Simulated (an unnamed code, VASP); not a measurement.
**Cs2H3 in VASP and in the unnamed code**

```
CELL_PARAMETERS angstrom
5.95210 0.00000 0.00000
-2.97605 5.15467 0.00000
0.00000 0.00000 4.27088
ATOMIC_POSITIONS crystal
Cs 0.33333 0.66667 0.50000
Cs 0.66667 0.33333 0.50000
H 0.57096 0.00000 0.00000
H 0.00000 0.57096 0.00000
H 0.42904 0.42904 0.00000
```

Alike in both runs: task relaxation of cell and atoms; functional PBE; k mesh 3 × 3 × 4; occupations gaussian, width 0.1 eV; no spin polarisation.

|  | VASP | unnamed code |
| --- | --- | --- |
| version | VASP 6.6.1 | unnamed code |
| potentials or method | VASP PAW PBE potentials, release 64 (Cs_sv, H) | scalar-relativistic, plane waves, PAW |
| plane-wave cutoff (eV) | 600 | 420 |
| valence electrons in the cell | 21 | 21 |

|  | VASP | unnamed code | unnamed code less VASP |
| --- | --- | --- | --- |
| gap on the k mesh at the Fermi level, each at its own relaxed structure (eV) | none | none | - |
| relaxed volume (Å³/atom) | 39.37 | 39.09 | -0.279 |
| relaxed length of the cell vector where the two differ most in proportion (Å) | 7.472 | 7.438 | -0.0341 |

A gap of «none» marks a metal or a gap that the smearing closes.

The k mesh is coarse, so the values compare programs but aren't converged. Neither program's run includes spin-orbit coupling. Noted on VASP's run: the volume moved by over 15 %.

Cost of the runs:

|  | VASP | unnamed code |
| --- | --- | --- |
| wall time | not given | 15 s |
| run on | 1 core | 1 thread |
| processor | Intel Xeon 8259CL | Intel Xeon Platinum 8488C (Sapphire Rapids) |
| launch command | `mpirun -np 1 vasp_std > vasp.out` | `dft run input.yaml --threads 1 --pin off --max-ram 2560MiB --backend cpu --events-out ev --progress --plain --runs-dir out` |

Each time is that of a single run on a shared host, so it is rough. The unnamed code's time covers its whole relaxation, of 8 steps. The unnamed code was a development build.
